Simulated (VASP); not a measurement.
Set up this calculation in VASP 6.6.1, as the native input.

```yaml
Task: single point
Functional: PBEsol
Potentials_or_basis: VASP PAW PBE potentials, release 64 (Ga_d, N)
Cutoff: 520 eV
k_mesh: 4 × 6 × 4
Occupations: fermi-dirac, width 0.05 eV
Spin: no spin polarisation
Dipole_correction: no
Further_INCAR_settings: ALGO = Normal; EDIFF = 1e-06; NBANDS = 46
```

The structure of GaN lies in POSCAR:

```
GaN
1.0
    0.0000000000      0.0000000000      5.2227060000
    3.1827460000      0.0000000000      0.0000000000
    0.0000000000      5.5015862186      0.0000000000
Ga N
4 4
Direct
    0.0002940000      0.0000000000      0.3234930000
    0.0002940000      0.5000000000      0.8234930000
    0.5002940000      0.5000000000      0.1569460000
    0.5002940000      0.0000000000      0.6569460000
    0.3757060000      0.0000000000      0.3233480000
    0.3757060000      0.5000000000      0.8233480000
    0.8757060000      0.5000000000      0.1570910000
    0.8757060000      0.0000000000      0.6570910000
```

One way to write it, as run:

INCAR

```
PREC = Accurate
ENCUT = 520
EDIFF = 1E-6
ISMEAR = -1
SIGMA = 0.05
LREAL = F
LASPH = T
NELM = 120
ALGO = Normal
ISIF = 2
LWAVE = F
LCHARG = F
GGA = PS
NBANDS = 46
GGA_COMPAT = F
```

KPOINTS

```
Automatic mesh
0
Gamma
  4 6 4
```

Potentials or basis: VASP PAW PBE potentials, release 64 (Ga_d, N).

Run with:

```console
$ cat potpaw_PBE.64/Ga_d/POTCAR potpaw_PBE.64/N/POTCAR > POTCAR
$ mpirun -np 1 vasp_std > vasp.out
```

Results of the run:

```yaml
Pressure: -1.2 GPa
Largest_force: 0.004 eV/Å
Band_gap_on_the_k_mesh: 1.82 eV
```

Caveat: the PAW data sets were made with another functional, which shifts forces and pressure a little.

It took 100 s on 1 thread of Intel(R) Xeon(R) Processor (Emerald Rapids) (shared host), peak memory 0.26 GiB.
